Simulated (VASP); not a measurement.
# PaSb in VASP: notebook

PaSb is run at these levels: LDA, PBE; tasks: single point.

Program: VASP 6.6.1. These are calculated values, not measurements. Logs are shortened: lines on timing, memory, paths and dates and some standing lists are left out, and cuts for length are marked.

## (1) The cell of the first run

Symmetry: Pm-3m, No. 221, cubic system. Conventional cell: a = 3.717 Å, b = 3.717 Å, c = 3.717 Å, α = 90.00°, β = 90.00°, γ = 90.00°. Pa (site symmetry m-3m) has 8 Sb at 3.22 Å and 6 Pa at 3.72 Å within 4.2 Å. Sb (site symmetry m-3m) has 8 Pa at 3.22 Å and 6 Sb at 3.72 Å within 4.2 Å.

## (2) Single point, LDA, collinear spin

Contents of INCAR:

```
ALGO = Normal
EDIFF = 1E-6
ENCUT = 520
GGA = CA
ISIF = 2
ISMEAR = 0
ISPIN = 2
LASPH = T
LCHARG = F
LMAXMIX = 6
LORBIT = 11
LREAL = F
LWAVE = F
MAGMOM = 0.05 0
NBANDS = 20
NELM = 150
PREC = Accurate
SIGMA = 0.05
```

Contents of KPOINTS:

```
k-points
0
Gamma
  10 10 10
```

Contents of POSCAR:

```
PaSb
1.0
    3.7172142772      0.0000000000      0.0000000000
    0.0000000000      3.7172142772      0.0000000000
    0.0000000000      0.0000000000      3.7172142772
Pa Sb
1 1
Direct
    0.0000000000      0.0000000000      0.0000000000
    0.5000000000      0.5000000000      0.5000000000
```

Potentials or basis: VASP PAW LDA potentials, release 64 (Pa, Sb).

The run is started by

```bash
$ cat potpaw_LDA.64/Pa/POTCAR potpaw_LDA.64/Sb/POTCAR > POTCAR
$ mpirun -np 1 vasp_std > vasp.out
```

OUTCAR:

```text
EDIFF = 1E-6
   ENCUT = 520
   GGA = CA
   ISIF = 2
   ISMEAR = 0
   ISPIN = 2
   LASPH = T
   LORBIT = 11
   LREAL = F
   NELM = 150
   PREC = Accurate

 ion  position               nearest neighbor table
   1  0.000  0.000  0.000-   2 3.22   2 3.22   2 3.22   2 3.22   2 3.22   2 3.22   2 3.22   2 3.22

   2  0.500  0.500  0.500-   1 3.22   1 3.22   1 3.22   1 3.22   1 3.22   1 3.22   1 3.22   1 3.22

  LATTYP: Found a simple cubic cell.
 ALAT       =     3.7172142772

  Lattice vectors:

 A1 = (   3.7172142772,   0.0000000000,   0.0000000000)
 A2 = (   0.0000000000,   3.7172142772,   0.0000000000)
 A3 = (   0.0000000000,   0.0000000000,   3.7172142772)

Analysis of symmetry for initial positions (statically):
=====================================================================
 Subroutine PRICEL returns:
 Original cell was already a primitive cell.

 Routine SETGRP: Setting up the symmetry group for a
 simple cubic supercell.

 Subroutine GETGRP returns: Found 48 space group operations
 (whereof 48 operations were pure point group operations)
 out of a pool of 48 trial point group operations.

The static configuration has the point symmetry O_h .

Analysis of symmetry for dynamics (positions and initial velocities):
=====================================================================
 Subroutine PRICEL returns:
 Original cell was already a primitive cell.

 Routine SETGRP: Setting up the symmetry group for a
 simple cubic supercell.

 Subroutine GETGRP returns: Found 48 space group operations
 (whereof 48 operations were pure point group operations)
 out of a pool of 48 trial point group operations.

The dynamic configuration has the point symmetry O_h .

Analysis of structural, dynamic, and magnetic symmetry:
=====================================================================
 Subroutine PRICEL returns:
 Original cell was already a primitive cell.

 Routine SETGRP: Setting up the symmetry group for a
 simple cubic supercell.

 Subroutine GETGRP returns: Found 48 space group operations
 (whereof 48 operations were pure point group operations)
 out of a pool of 48 trial point group operations.

The overall configuration has the point symmetry O_h .

 Subroutine INISYM returns: Found 48 space group operations
 (whereof 48 operations are pure point group operations),
 and found     1 'primitive' translations

----------------------------------------------------------------------------------------

                                     Primitive cell

  volume of cell :      51.3633

  direct lattice vectors                    reciprocal lattice vectors
     3.717214277  0.000000000  0.000000000     0.269018659  0.000000000  0.000000000
     0.000000000  3.717214277  0.000000000     0.000000000  0.269018659  0.000000000
     0.000000000  0.000000000  3.717214277     0.000000000  0.000000000  0.269018659

  length of vectors
     3.717214277  3.717214277  3.717214277     0.269018659  0.269018659  0.269018659

  position of ions in fractional coordinates (direct lattice)
     0.000000000  0.000000000  0.000000000
     0.500000000  0.500000000  0.500000000

  ion indices of the primitive-cell ions
   primitive index   ion index
                 1           1
                 2           2

----------------------------------------------------------------------------------------

 KPOINTS: k-points

Automatic generation of k-mesh.
 Grid dimensions read from file:
 generate k-points for:   10   10   10

 Generating k-lattice:

  Cartesian coordinates                     Fractional coordinates (reciprocal lattice)
     0.026901866  0.000000000  0.000000000     0.100000000  0.000000000  0.000000000
     0.000000000  0.026901866  0.000000000     0.000000000  0.100000000  0.000000000
     0.000000000  0.000000000  0.026901866     0.000000000  0.000000000  0.100000000

  Length of vectors
     0.026901866  0.026901866  0.026901866

  Shift w.r.t. Gamma in fractional coordinates (k-lattice)
     0.000000000  0.000000000  0.000000000

 Subroutine IBZKPT returns following result:
 ===========================================

 Found     56 irreducible k-points:

 Following reciprocal coordinates:
            Coordinates               Weight
  0.000000  0.000000  0.000000      1.000000
  0.100000  0.000000  0.000000      6.000000
  0.200000  0.000000  0.000000      6.000000
  0.300000  0.000000  0.000000      6.000000
  0.400000  0.000000  0.000000      6.000000
  0.500000  0.000000  0.000000      3.000000
[... 16 lines left out ...]
  0.200000  0.100000  0.100000     24.000000
  0.300000  0.100000  0.100000     24.000000
 [... further k-points ...]
   k-points           NKPTS =     56   k-points in BZ     NKDIM =     56   number of bands    NBANDS=     20
   number of dos      NEDOS =    301   number of ions     NIONS =      2
   total plane-waves  NPLWV =  21952
   dimension x,y,z NGX =    28 NGY =   28 NGZ =   28
   dimension x,y,z NGXF=    56 NGYF=   56 NGZF=   56
   ions per type =               1   1
   NGX,Y,Z   is equivalent  to a cutoff of  12.52, 12.52, 12.52 a.u.
   NGXF,Y,Z  is equivalent  to a cutoff of  25.05, 25.05, 25.05 a.u.
 SYSTEM =  unknown system
   PREC   = accura    normal or accurate (medium, high low for compatibility)
   ISTART =      0    job   : 0-new  1-cont  2-samecut
   ICHARG =      2    charge: 1-file 2-atom 10-const
   ISPIN  =      2    spin polarized calculation?
   LNONCOLLINEAR =      F non collinear calculations
   LSORBIT =      F    spin-orbit coupling
   LASPH  =      T    aspherical Exc in radial PAW
   ENCUT  =  520.0 eV  38.22 Ry    6.18 a.u.   6.91  6.91  6.91*2*pi/ulx,y,z
   NELM   =    150;   NELMIN=  2; NELMDL= -5     # of ELM steps
   EDIFF  = 0.1E-05   stopping-criterion for ELM
   LREAL  =      F    real-space projection
   EDIFFG = 0.1E-04   stopping-criterion for IOM
   NSW    =      0    number of steps for IOM
   IBRION =     -1    ionic relax: 0-MD 1-quasi-New 2-CG
   NFREE  =      0    steps in history (QN), initial steepest desc. (CG)
   ISIF   =      2    stress and relaxation
   ISYM   =      2    0-nonsym 1-usesym 2-fastsym
   POTIM  = 0.5000    time-step for ionic-motion
   TEBEG  =    0.0;   TEEND  =   0.0 temperature during run
   PSTRESS=    0.0 pullay stress
   NELECT =      18.0000    total number of electrons
   NUPDOWN=      -1.0000    fix difference up-down
   EMIN   =  10.00;   EMAX   =-10.00  energy-range for DOS
   EFERMI =   0.00;   METHOD = LEGACY
   ISMEAR =     0;   SIGMA  =   0.05  broadening in eV -4-tet -1-fermi 0-gaus
   EFERMI_NEDOS =   21; number of points for ismear=-14 and -15
   IALGO  =     38    algorithm
   IMIX   =      4    mixing-type and parameters
     AMIX     =   0.40;   BMIX     =  1.00
     AMIX_MAG =   1.60;   BMIX_MAG =  1.00
  volume/ion in A,a.u.               =      25.68       173.31
  Fermi-wavevector in a.u.,A,eV,Ry     =   1.154201  2.181123 18.125405  1.332180
  Thomas-Fermi vector in A             =   2.290839
   LORBIT       =     11    0 simple, 1 ext, 2 COOP (PROOUT), +10 PAW based schemes
   GGA     = CA    functional components
   LHFCALC =     F    Hartree Fock is set to
   AEXX    =    0.0000 exact exchange contribution
   IVDW    =     0    specifies the selected vdW correction
   LEPSILON=     F    determine dielectric tensor
   LRPA    =     F    only Hartree local field effects (RPA)
 spin polarized calculation
 Gauss-broadening in eV      SIGMA  =   0.05
  energy-cutoff  :      520.00
  volume of cell :       51.36
 maximum number of plane-waves:      1406
 NGX is ok and might be reduce to    28
   NGX = 13   NGY = 13   NGZ = 13

 number of electron      18.0000001 magnetization       0.0000695

 number of electron      18.0000001 magnetization      -0.0000237

 Free energy of the ion-electron system (eV)
  ---------------------------------------------------
  ext. energy  EPLUGINS =         0.00000000
  ---------------------------------------------------
  free energy    TOTEN  =       -16.23994359 eV

  energy without entropy =      -16.23630619  energy(sigma->0) =      -16.23812489

 E-fermi :  10.7193     XC(G=0): -11.3919

 val. band max:       10.7013718625   @ k =   0.3000   0.0000   0.0000
 cond. band min:      10.7243273581   @ k =   0.5000   0.2000   0.2000
 fundamental gap:      0.0229554956
 Fermi energy:        10.7192946272

 spin component 1

 k-point     1 :       0.0000    0.0000    0.0000
  band No.  band energies     occupation
      1     -31.4295      1.00000
      2      -7.6222      1.00000
      3      -7.6222      1.00000
      4      -7.6222      1.00000
      5      -0.3278      1.00000
      6       9.0992      1.00000
[... 12 lines left out ...]
     19      14.7325      0.00000
     20      14.7332      0.00000

 k-point     2 :       0.1000    0.0000    0.0000
  band No.  band energies     occupation
      1     -31.4260      1.00000
      2      -7.7290      1.00000
      3      -7.6115      1.00000
      4      -7.6115      1.00000
      5      -0.1533      1.00000
      6       8.9062      1.00000
[... 12 lines left out ...]
     19      15.2752      0.00000
     20      15.2755      0.00000
[... 465 lines left out ...]
      3      -7.6839      1.00000
      4      -7.6567      1.00000
      5       0.5733      1.00000
      6       7.9742      1.00000
[... 12 lines left out ...]
     19      15.7295      0.00000
     20      16.1662      0.00000

 k-point    24 :       0.3000    0.1000    0.1000
  band No.  band energies     occupation
      1     -31.3985      1.00000
      2      -8.2545      1.00000
      3      -7.6459      1.00000
      4      -7.6197      1.00000
      5       1.1262      1.00000
      6       6.8275      1.00000
[... 12 lines left out ...]
     19      16.1779      0.00000
     20      17.1310      0.00000

 [... further k-points ...]

 spin component 2

 k-point     1 :       0.0000    0.0000    0.0000
  band No.  band energies     occupation
      1     -31.4295      1.00000
      2      -7.6222      1.00000
      3      -7.6222      1.00000
      4      -7.6222      1.00000
      5      -0.3278      1.00000
      6       9.0991      1.00000
[... 12 lines left out ...]
     19      14.7325      0.00000
     20      14.7326      0.00000

 k-point     2 :       0.1000    0.0000    0.0000
  band No.  band energies     occupation
      1     -31.4260      1.00000
      2      -7.7290      1.00000
      3      -7.6115      1.00000
      4      -7.6115      1.00000
      5      -0.1533      1.00000
      6       8.9062      1.00000
[... 12 lines left out ...]
     19      15.2751      0.00000
     20      15.2755      0.00000
[... 465 lines left out ...]
      3      -7.6839      1.00000
      4      -7.6567      1.00000
      5       0.5733      1.00000
      6       7.9742      1.00000
[... 12 lines left out ...]
     19      15.7294      0.00000
     20      16.1662      0.00000

 k-point    24 :       0.3000    0.1000    0.1000
  band No.  band energies     occupation
      1     -31.3985      1.00000
      2      -8.2546      1.00000
      3      -7.6459      1.00000
      4      -7.6197      1.00000
      5       1.1262      1.00000
      6       6.8275      1.00000
[... 12 lines left out ...]
     19      16.1779      0.00000
     20      17.1310      0.00000

 [... further k-points ...]

------------------------ aborting loop because EDIFF is reached ----------------------------------------

  FORCE on cell =-STRESS in cart. coord.  units (eV):
  Direction    XX          YY          ZZ          XY          YZ          ZX
  --------------------------------------------------------------------------------------
  -------------------------------------------------------------------------------------
  Total       -1.8239018     -1.8239018     -1.8239018     -0.0000000     -0.0000000     -0.0000000
  in kB      -56.8930548    -56.8930548    -56.8930548     -0.0000000     -0.0000000     -0.0000000
  external PRESSURE =     -56.8930548 kB  Pullay stress =       0.0000000 kB

 VOLUME and BASIS-vectors are now :
 -----------------------------------------------------------------------------
  energy-cutoff  :      520.00
  volume of cell :       51.36
      direct lattice vectors                 reciprocal lattice vectors
     3.717214277  0.000000000  0.000000000     0.269018659  0.000000000  0.000000000
     0.000000000  3.717214277  0.000000000     0.000000000  0.269018659  0.000000000
     0.000000000  0.000000000  3.717214277     0.000000000  0.000000000  0.269018659

 POSITION                                       TOTAL-FORCE (eV/Angst)
 -----------------------------------------------------------------------------------
      0.00000      0.00000      0.00000         0.000000      0.000000      0.000000
      1.85861      1.85861      1.85861         0.000000      0.000000      0.000000
 -----------------------------------------------------------------------------------
    total drift:                               -0.000000      0.000000     -0.000000

  FREE ENERGIE OF THE ION-ELECTRON SYSTEM (eV)
  ---------------------------------------------------
  free  energy   TOTEN  =       -16.2399435939 eV

  energy  without entropy=      -16.2363061856  energy(sigma->0) =      -16.23812489

 total charge

# of ion       s       p       d       f       tot
--------------------------------------------------
    1        2.165   5.838   1.349   1.247  10.599
    2        1.124   1.400   0.043   0.000   2.567
--------------------------------------------------
tot          3.288   7.238   1.392   1.247  13.166

 magnetization (x)

# of ion       s       p       d       f       tot
--------------------------------------------------
    1        0.000  -0.000  -0.000  -0.000  -0.000
    2        0.000   0.000  -0.000   0.000   0.000
--------------------------------------------------
tot          0.000   0.000  -0.000  -0.000  -0.000
```

Run time: 52 s. Hardware: 1 thread of AMD EPYC 9R45 (Zen 5), shared host; peak memory 0.2 GiB.

Results:

- Free energy: -16.2399 eV
- Pressure: -5.7 GPa
- Band gap on the k mesh: zero (filled and empty bands overlap)
- Net moment: 0.00 μB per cell
- Valence electrons inside the program's atomic spheres: Pa 10.60; Sb 2.57

Caveat: the cell stands under tension; spin-orbit coupling is left out, which moves the levels of the heavy elements.

## (3) Single point, PBE, collinear spin (atom 2 (Sb) moved 0.12 Å along x)

Contents of INCAR:

```
PREC = Accurate
ENCUT = 520
EDIFF = 1E-7
ISMEAR = 0
SIGMA = 0.05
LREAL = False
LASPH = True
NELM = 150
ALGO = Normal
ISIF = 2
LWAVE = False
LCHARG = False
ISPIN = 2
MAGMOM = 0.05 0
LORBIT = 11
LMAXMIX = 6
GGA = PE
NBANDS = 20
```

Contents of KPOINTS:

```
regular mesh
0
Gamma
  10 10 10
```

POSCAR, as its differences from that of step 2:

```diff
@@ -9,2 +9,2 @@
     0.0000000000      0.0000000000      0.0000000000
-    0.5000000000      0.5000000000      0.5000000000
+    0.5322822391      0.5000000000      0.5000000000
```

Potentials or basis: VASP PAW PBE potentials, release 64 (Pa, Sb).

The run is started by

```bash
$ cat potpaw_PBE.64/Pa/POTCAR potpaw_PBE.64/Sb/POTCAR > POTCAR
$ mpirun -np 1 vasp_std > vasp.out
```

Wall time 2.5 min (1 thread of AMD EPYC 9R45 (Zen 5), shared host); peak memory 0.32 GiB.

It converged, with:

- Free energy: -14.4145 eV
- Pressure: 0.3 GPa
- Largest force: 0.652 eV/Å
- Band gap on the k mesh: zero (filled and empty bands overlap)
- Net moment: 0.00 μB per cell
- Valence electrons inside the program's atomic spheres: Pa 10.58; Sb 2.54

Forces on the atoms (eV/Å):
```
Pa   0.652  0.000  0.000
Sb  -0.652  0.000  0.000
```

Stress tensor (GPa, compression positive):
```
0.03 0.00 0.00
0.00 0.47 0.00
0.00 0.00 0.47
```

Levels at points of the mesh, in eV from the Fermi level:
Spin up:
| k point | band 6 | band 7 | band 8 | band 9 | band 10 | band 11 | band 12 | band 13 |
| --- | --- | --- | --- | --- | --- | --- | --- | --- |
| (0.00, 0.00, 0.00) | -1.77 | -1.68 | -0.59 | -0.59 | -0.50 | 0.44 | 0.44 | 0.44 |
| (0.50, 0.00, 0.00) | -5.64 | -1.33 | -1.33 | -0.82 | -0.19 | 0.31 | 0.53 | 0.53 |
| (0.00, 0.50, 0.00) | -5.65 | -1.37 | -1.32 | -0.81 | -0.18 | 0.31 | 0.53 | 0.53 |
| (0.50, 0.50, 0.00) | -2.67 | -2.64 | -1.32 | -0.72 | 0.41 | 0.41 | 1.08 | 1.08 |
| (0.00, 0.50, 0.50) | -2.61 | -2.61 | -1.35 | -0.66 | 0.40 | 0.40 | 1.04 | 1.04 |
| (0.50, 0.50, 0.50) | -4.79 | -4.79 | -4.78 | 0.52 | 0.52 | 0.52 | 0.99 | 0.99 |
Spin down:
| k point | band 7 | band 8 | band 9 | band 10 | band 11 | band 12 |
| --- | --- | --- | --- | --- | --- | --- |
| (0.00, 0.00, 0.00) | -1.68 | -0.59 | -0.59 | -0.50 | 0.44 | 0.44 |
| (0.50, 0.00, 0.00) | -1.33 | -1.33 | -0.82 | -0.19 | 0.31 | 0.53 |
| (0.00, 0.50, 0.00) | -1.37 | -1.32 | -0.81 | -0.18 | 0.31 | 0.53 |
| (0.50, 0.50, 0.00) | -2.64 | -1.32 | -0.72 | 0.41 | 0.41 | 1.08 |
| (0.00, 0.50, 0.50) | -2.61 | -1.35 | -0.66 | 0.40 | 0.40 | 1.04 |
| (0.50, 0.50, 0.50) | -4.79 | -4.78 | 0.52 | 0.52 | 0.52 | 0.99 |

Caveat: the cell differs from its parent crystal (atom 2 (Sb) moved 0.12 Å along x); spin-orbit coupling is left out, which moves the levels of the heavy elements.

The gap in the log of VASP goes by the Fermi energy; the results here count the filled bands.